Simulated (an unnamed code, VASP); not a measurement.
**TaH5: VASP beside the unnamed code**

```
Ta H
1.0
     2.52523    1.45794    3.02577
    -2.52523    1.45794    3.02577
     0.00000   -2.91589    3.02577
Ta H
1 5
Direct
  0.70499 0.70499 0.70499
  0.44382 0.20964 0.44382
  0.44382 0.44382 0.20964
  0.20964 0.44382 0.44382
  0.24141 0.24141 0.24141
  0.13058 0.13058 0.13058
```

Alike in both runs: task relaxation of cell and atoms; functional PBE; k mesh 6 × 6 × 6; occupations gaussian, width 0.1 eV; no spin polarisation.

|  | VASP | unnamed code |
| --- | --- | --- |
| version | VASP 6.6.1 | unnamed code |
| potentials or method | VASP PAW PBE potentials, release 64 (Ta_pv, H), cutoff 600 eV | scalar-relativistic, plane waves, PAW |
| valence electrons in the cell | 16 | 18 |

|  | VASP | unnamed code | unnamed code less VASP |
| --- | --- | --- | --- |
| gap on the k mesh at the Fermi level, each at its own relaxed structure (eV) | none | none | - |
| relaxed volume (Å³/atom) | 7.49 | 7.50 | +0.012 |
| relaxed cell length with the largest relative difference (Å) | 3.618 | 3.558 | -0.0597 |

A gap of «none» marks a metal or a gap that the smearing closes. VASP's potentials hold 16 valence electrons a cell and the unnamed code's 18, so a difference there can come from the potentials and not from the codes.

Neither program's run includes spin-orbit coupling. Noted on VASP's run: the volume moved by over 15 %.

Cost of the runs:

|  | VASP | unnamed code |
| --- | --- | --- |
| wall time | not given | 48 s |
| run on | 1 core | 1 thread |
| processor | AMD EPYC 9R45 (Zen 5) | Arm Neoverse V2 |
| launch command | `mpirun -np 1 vasp_std > vasp.out` | `dft run input.yaml --threads 1 --pin off --max-ram 2560MiB --backend cpu --events-out ev --progress --plain --runs-dir out` |

Each run was timed once on a shared host, so it is rough. The unnamed code's time covers its whole relaxation, of 16 steps. The unnamed code was a development build. These times show the scale of the cost.
